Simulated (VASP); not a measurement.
# PtSe2 in VASP: notebook

Runs on PtSe2. Level: PBEsol+D4. Tasks: single point.

Program: VASP 6.6.1. These are calculated values, not measurements. Logs are shortened: lines on timing, memory, paths and dates and some standing lists are left out, and cuts for length are marked.

## Step 1: The cell of the first run

The cell holds a sheet with vacuum, 3 atoms: a = 3.677 Å, b = 3.677 Å, c = 29.040 Å, α = 90.00°, β = 90.00°, γ = 120.00°.

## Step 2: Single point, PBEsol+D4

INCAR

```
ALGO = Normal ; DIPOL = 0.5 0.5 0.286
EDIFF = 1E-6 ; ENCUT = 400
GGA = PS ; GGA_COMPAT = F
IDIPOL = 3 ; ISIF = 2
ISMEAR = 0 ; IVDW = 13
LASPH = T ; LCHARG = F
LDIPOL = T ; LREAL = F
LWAVE = F ; NBANDS = 18
NELM = 120 ; NELMDL = -8
PREC = Accurate ; SIGMA = 0.03
```

KPOINTS

```
k-points
0
Gamma
  12 12 1
```

POSCAR

```
PtSe2
1.0
    3.6771055634      0.0000000000      0.0000000000
   -1.8385527817      3.1844668303      0.0000000000
    0.0000000000      0.0000000000     29.0400000030
Se Pt
2 1
Direct
    0.3333333333      0.6666666667      0.2411794727
    0.6666666667      0.3333333333      0.3311345769
    0.0000000000      0.0000000000      0.2861570248
```

Potentials or basis: VASP PAW PBE potentials, release 64 (Se, Pt).

Started as:

```sh
cat potpaw_PBE.64/Se/POTCAR potpaw_PBE.64/Pt/POTCAR > POTCAR
mpirun -np 1 vasp_std > vasp.out
```

OUTCAR:

```text
EDIFF = 1E-6
   ENCUT = 400
   GGA = PS
   ISIF = 2
   ISMEAR = 0
   IVDW = 13
   LASPH = T
   LREAL = F
   NELM = 120
   NELMDL = -8
   PREC = Accurate

 ion  position               nearest neighbor table
   1  0.333  0.667  0.241-   3 2.49   3 2.49   3 2.49
   2  0.667  0.333  0.331-   3 2.49   3 2.49   3 2.49
   3  0.000  0.000  0.286-   1 2.49   2 2.49   1 2.49   2 2.49   2 2.49   1 2.49

  LATTYP: Found a hexagonal cell.
 ALAT       =     3.6771055634
 C/A-ratio  =     7.8975159952

  Lattice vectors:

 A1 = (   3.6771055634,   0.0000000000,   0.0000000000)
 A2 = (  -1.8385527817,   3.1844668303,   0.0000000000)
 A3 = (   0.0000000000,   0.0000000000,  29.0400000030)

Analysis of symmetry for initial positions (statically):
=====================================================================
 Subroutine PRICEL returns:
 Original cell was already a primitive cell.

 Routine SETGRP: Setting up the symmetry group for a
 hexagonal supercell.

 Subroutine GETGRP returns: Found 12 space group operations
 (whereof  6 operations were pure point group operations)
 out of a pool of 24 trial point group operations.

The static configuration has the point symmetry C_3v.
 The point group associated with its full space group is D_3d.

Analysis of symmetry for dynamics (positions and initial velocities):
=====================================================================
 Subroutine PRICEL returns:
 Original cell was already a primitive cell.

 Routine SETGRP: Setting up the symmetry group for a
 hexagonal supercell.

 Subroutine GETGRP returns: Found 12 space group operations
 (whereof  6 operations were pure point group operations)
 out of a pool of 24 trial point group operations.

The dynamic configuration has the point symmetry C_3v.
 The point group associated with its full space group is D_3d.

 Subroutine INISYM returns: Found 12 space group operations
 (whereof  6 operations are pure point group operations),
 and found     1 'primitive' translations

----------------------------------------------------------------------------------------

                                     Primitive cell

  volume of cell :     340.0474

  direct lattice vectors                    reciprocal lattice vectors
     3.677105563  0.000000000  0.000000000     0.271953030  0.157012155  0.000000000
    -1.838552782  3.184466830  0.000000000     0.000000000  0.314024310  0.000000000
[... 88 lines left out ...]
   ISYM   =      2    0-nonsym 1-usesym 2-fastsym
   POTIM  = 0.5000    time-step for ionic-motion
   TEBEG  =    0.0;   TEEND  =   0.0 temperature during run
   PSTRESS=    0.0 pullay stress
   NELECT =      22.0000    total number of electrons
   NUPDOWN=      -1.0000    fix difference up-down
   EMIN   =  10.00;   EMAX   =-10.00  energy-range for DOS
   EFERMI =   0.00;   METHOD = LEGACY
   ISMEAR =     0;   SIGMA  =   0.03  broadening in eV -4-tet -1-fermi 0-gaus
   EFERMI_NEDOS =   21; number of points for ismear=-14 and -15
   IALGO  =     38    algorithm
   IMIX   =      4    mixing-type and parameters
     AMIX     =   0.40;   BMIX     =  1.00
     AMIX_MAG =   1.60;   BMIX_MAG =  1.00
  volume/ion in A,a.u.               =     113.35       764.92
  Fermi-wavevector in a.u.,A,eV,Ry     =   0.657208  1.241942  5.876653  0.431922
  Thomas-Fermi vector in A             =   1.728642
   LORBIT       =      0    0 simple, 1 ext, 2 COOP (PROOUT), +10 PAW based schemes
   GGA     = PS    functional components
   LHFCALC =     F    Hartree Fock is set to
   AEXX    =    0.0000 exact exchange contribution
   IVDW    =    13    specifies the selected vdW correction
   LEPSILON=     F    determine dielectric tensor
   LRPA    =     F    only Hartree local field effects (RPA)
 non-spin polarized calculation
 Gauss-broadening in eV      SIGMA  =   0.03
  energy-cutoff  :      400.00
  volume of cell :      340.05
 maximum number of plane-waves:      6258
 NGX is ok and might be reduce to    24

 dipolmoment           0.000000      0.000000     -0.000007 electrons x Angstroem

 number of electron      22.0000000 magnetization

 dipolmoment           0.000000      0.000000      0.000009 electrons x Angstroem

 Free energy of the ion-electron system (eV)
  ---------------------------------------------------
  ext. energy  EPLUGINS =         0.00000000
  ---------------------------------------------------
  free energy    TOTEN  =       -15.77768080 eV

  energy without entropy =      -15.77768080  energy(sigma->0) =      -15.77768080

 E-fermi :  -3.5108     XC(G=0):  -2.3747

 val. band max:       -3.7053041858   @ k =   0.0833  -0.0000   0.0000
 cond. band min:      -2.3155892409   @ k =   0.2500   0.0000   0.0000
 fundamental gap:      1.3897149449
 Fermi energy:        -3.5107820767

 k-point     1 :       0.0000    0.0000    0.0000
  band No.  band energies     occupation
      1     -17.9884      2.00000
      2     -16.0688      2.00000
      3      -9.0393      2.00000
      4      -9.0352      2.00000
      5      -9.0352      2.00000
      6      -6.7212      2.00000
[... 376 lines left out ...]
      5      -8.8492      2.00000
      6      -7.2998      2.00000
[... 10 lines left out ...]
     17       5.1424      0.00000
     18       5.3798      0.00000

------------------------ aborting loop because EDIFF is reached ----------------------------------------

 vacuum level on the upper side and lower side of the slab       (xc-potential included)        -0.007        -0.007

  DFT-D4 for vdW energy calculation

  Edisp (eV):   -0.49898

  FORCE on cell =-STRESS in cart. coord.  units (eV):
  Direction    XX          YY          ZZ          XY          YZ          ZX
  --------------------------------------------------------------------------------------
  -------------------------------------------------------------------------------------
  Total       0.01793     0.01793     0.00469     0.00000     0.00000     0.00000
  in kB       0.08449     0.08449     0.02212     0.00000     0.00000     0.00000
  external pressure =        0.06 kB  Pullay stress =        0.00 kB

 VOLUME and BASIS-vectors are now :
 -----------------------------------------------------------------------------
  energy-cutoff  :      400.00
  volume of cell :      340.05
      direct lattice vectors                 reciprocal lattice vectors
     3.677105563  0.000000000  0.000000000     0.271953030  0.157012155  0.000000000
    -1.838552782  3.184466830  0.000000000     0.000000000  0.314024310  0.000000000
     0.000000000  0.000000000 29.040000003     0.000000000  0.000000000  0.034435262

 POSITION                                       TOTAL-FORCE (eV/Angst)
 -----------------------------------------------------------------------------------
     -0.00000      2.12298      7.00385        -0.000000      0.000000     -0.010535
      1.83855      1.06149      9.61615         0.000000     -0.000000      0.010535
      0.00000      0.00000      8.31000         0.000000      0.000000     -0.000000
 -----------------------------------------------------------------------------------
    total drift:                                0.000000     -0.000000      0.000063

  FREE ENERGIE OF THE ION-ELECTRON SYSTEM (eV)
  ---------------------------------------------------
  free  energy   TOTEN  =       -16.2766563001 eV

  energy  without entropy=      -16.2766563001  energy(sigma->0) =      -16.27665630

 vacuum level on the upper side and lower side of the slab         1.970         1.970
```

OSZICAR:

```text
N       E                     dE             d eps       ncg     rms          rms(c)
DAV:   1     0.161346835077E+03    0.16135E+03   -0.60828E+03   684   0.702E+02
DAV:   2     0.107882347880E+01   -0.16027E+03   -0.15119E+03  1138   0.146E+02
DAV:   3    -0.164312564483E+02   -0.17510E+02   -0.17415E+02   868   0.616E+01
[... 20 lines left out ...]
DAV:  24    -0.157776710587E+02   -0.17902E-04   -0.13915E-05   774   0.172E-02    0.132E-02
DAV:  25    -0.157776745733E+02   -0.35147E-05   -0.14468E-06   738   0.592E-03    0.365E-03
DAV:  26    -0.157776786244E+02   -0.40511E-05   -0.13704E-06   702   0.536E-03    0.501E-03
DAV:  27    -0.157776802235E+02   -0.15990E-05   -0.17337E-07   718   0.228E-03    0.240E-03
DAV:  28    -0.157776807966E+02   -0.57311E-06   -0.42370E-08   724   0.102E-03
   1 F= -.16276656E+02 E0= -.16276656E+02  d E =-.407842E-21
```

stdout:

```text
POSCAR found type information on POSCAR SePt
 POSCAR found :  2 types and       3 ions
 scaLAPACK will be used
 -----------------------------------------------------------------------------
|                                                                             |
|                                                                             |
|     You enforced a specific xc type in the INCAR file but a different       |
|     I HOPE YOU KNOW WHAT YOU ARE DOING!                                     |
|                                                                             |
 -----------------------------------------------------------------------------

 LDA part: xc-table for (Slater+PW92), standard interpolation
 POSCAR, INCAR and KPOINTS ok, starting setup
 FFT: planning ... GRIDC
 FFT: planning ... GRID_SOFT
 FFT: planning ... GRID
 WAVECAR not read
 entering main loop
```

It took 2.6 min on 1 thread of Intel Xeon 8481C, shared host; peak memory 0.34 GiB.

Results:

* Free energy: -16.2767 eV
* Largest force: 0.011 eV/Å
* Band gap on the k mesh: 1.39 eV (least direct gap 1.68 eV)
* Dispersion energy per atom: -0.166 eV

Forces in eV/Å, atoms in the order of the input:
```
Se   0.000  0.000 -0.011
Se   0.000  0.000  0.011
Pt   0.000  0.000  0.000
```

Levels at points of the mesh, in eV from the valence-band top:
```tsv
k point	band 9	band 10	band 11	band 12	band 13	band 14
(0.00, 0.00, 0.00)	-0.71	0.00	0.00	3.08	3.08	4.62
(0.50, 0.00, 0.00)	-2.04	-1.90	-1.53	2.49	2.80	4.68
```

Caveat: the PAW data sets were made with another functional, which shifts forces and pressure a little; spin-orbit coupling is left out, which moves the levels of the heavy elements.

## Step 3: Single point, PBEsol+D4

INCAR is that of step 2.

KPOINTS is that of step 2.

POSCAR

```
PtSe2
1.0
    3.6771056093      0.0000000000      0.0000000000
   -1.8385528047      3.1844668701      0.0000000000
    0.0000000000      0.0000000000     29.0400000030
Se Pt
2 1
Direct
    0.3333333333      0.6666666667      0.2411794738
    0.6666666667      0.3333333333      0.3311345757
    0.0000000000      0.0000000000      0.2861570248
```

Potentials or basis: VASP PAW PBE potentials, release 64 (Se, Pt).

Started as:

```sh
cat potpaw_PBE.64/Se/POTCAR potpaw_PBE.64/Pt/POTCAR > POTCAR
mpirun -np 1 vasp_std > vasp.out
```

OUTCAR:

```text
EDIFF = 1E-6
   ENCUT = 400
   GGA = PS
   ISIF = 2
   ISMEAR = 0
   IVDW = 13
   LASPH = T
   LREAL = F
   NELM = 120
   NELMDL = -8
   PREC = Accurate

 ion  position               nearest neighbor table
   1  0.333  0.667  0.241-   3 2.49   3 2.49   3 2.49
   2  0.667  0.333  0.331-   3 2.49   3 2.49   3 2.49
   3  0.000  0.000  0.286-   2 2.49   2 2.49   2 2.49   1 2.49   1 2.49   1 2.49

  LATTYP: Found a hexagonal cell.
 ALAT       =     3.6771056093
 C/A-ratio  =     7.8975158966

  Lattice vectors:

[... 593 lines left out ...]
  Edisp (eV):   -0.49898

  FORCE on cell =-STRESS in cart. coord.  units (eV):
  Direction    XX          YY          ZZ          XY          YZ          ZX
  --------------------------------------------------------------------------------------
  -------------------------------------------------------------------------------------
  Total       0.01793     0.01793     0.00469    -0.00000     0.00000     0.00000
  in kB       0.08449     0.08449     0.02212    -0.00000     0.00000     0.00000
  external pressure =        0.06 kB  Pullay stress =        0.00 kB

 VOLUME and BASIS-vectors are now :
 -----------------------------------------------------------------------------
  energy-cutoff  :      400.00
  volume of cell :      340.05
      direct lattice vectors                 reciprocal lattice vectors
     3.677105609  0.000000000  0.000000000     0.271953027  0.157012153  0.000000000
    -1.838552805  3.184466870  0.000000000     0.000000000  0.314024306  0.000000000
     0.000000000  0.000000000 29.040000003     0.000000000  0.000000000  0.034435262

 POSITION                                       TOTAL-FORCE (eV/Angst)
 -----------------------------------------------------------------------------------
     -0.00000      2.12298      7.00385        -0.000000      0.000000     -0.010535
      1.83855      1.06149      9.61615         0.000000     -0.000000      0.010535
      0.00000      0.00000      8.31000        -0.000000      0.000000     -0.000000
 -----------------------------------------------------------------------------------
    total drift:                                0.000000     -0.000000      0.000065

  FREE ENERGIE OF THE ION-ELECTRON SYSTEM (eV)
  ---------------------------------------------------
  free  energy   TOTEN  =       -16.2766562998 eV

  energy  without entropy=      -16.2766562998  energy(sigma->0) =      -16.27665630

 vacuum level on the upper side and lower side of the slab         1.970         1.970
```

OSZICAR:

```text
N       E                     dE             d eps       ncg     rms          rms(c)
DAV:   1     0.161346834421E+03    0.16135E+03   -0.60828E+03   684   0.702E+02
DAV:   2     0.107882381068E+01   -0.16027E+03   -0.15119E+03  1138   0.146E+02
DAV:   3    -0.164312564530E+02   -0.17510E+02   -0.17415E+02   868   0.616E+01
[... 20 lines left out ...]
DAV:  24    -0.157776710686E+02   -0.17902E-04   -0.13915E-05   774   0.172E-02    0.132E-02
DAV:  25    -0.157776745835E+02   -0.35148E-05   -0.14467E-06   738   0.592E-03    0.365E-03
DAV:  26    -0.157776786345E+02   -0.40511E-05   -0.13705E-06   702   0.536E-03    0.501E-03
DAV:  27    -0.157776802336E+02   -0.15991E-05   -0.17336E-07   718   0.228E-03    0.240E-03
DAV:  28    -0.157776808068E+02   -0.57322E-06   -0.42361E-08   724   0.102E-03
   1 F= -.16276656E+02 E0= -.16276656E+02  d E =-.407823E-21
```

stdout:

```text
POSCAR found type information on POSCAR SePt
 POSCAR found :  2 types and       3 ions
 scaLAPACK will be used
 -----------------------------------------------------------------------------
|                                                                             |
|                                                                             |
|     You enforced a specific xc type in the INCAR file but a different       |
|     I HOPE YOU KNOW WHAT YOU ARE DOING!                                     |
|                                                                             |
 -----------------------------------------------------------------------------

 LDA part: xc-table for (Slater+PW92), standard interpolation
 POSCAR, INCAR and KPOINTS ok, starting setup
 FFT: planning ... GRIDC
 FFT: planning ... GRID_SOFT
 FFT: planning ... GRID
 WAVECAR not read
 entering main loop
```

Run time: 2.2 min. Hardware: 1 thread of Intel Xeon 8481C, shared host; peak memory 0.34 GiB.

What came out:

```yaml
Free_energy: -16.2767 eV
Largest_force: 0.011 eV/Å
Band_gap_on_the_k_mesh: 1.39 eV (least direct gap 1.68 eV)
Dispersion_energy_per_atom: -0.166 eV
```

Forces in eV/Å, atoms in the order of the input:
```
Se   0.000  0.000 -0.011
Se   0.000  0.000  0.011
Pt   0.000  0.000  0.000
```

Caveat: the PAW data sets were made with another functional, which shifts forces and pressure a little; spin-orbit coupling is left out, which moves the levels of the heavy elements.
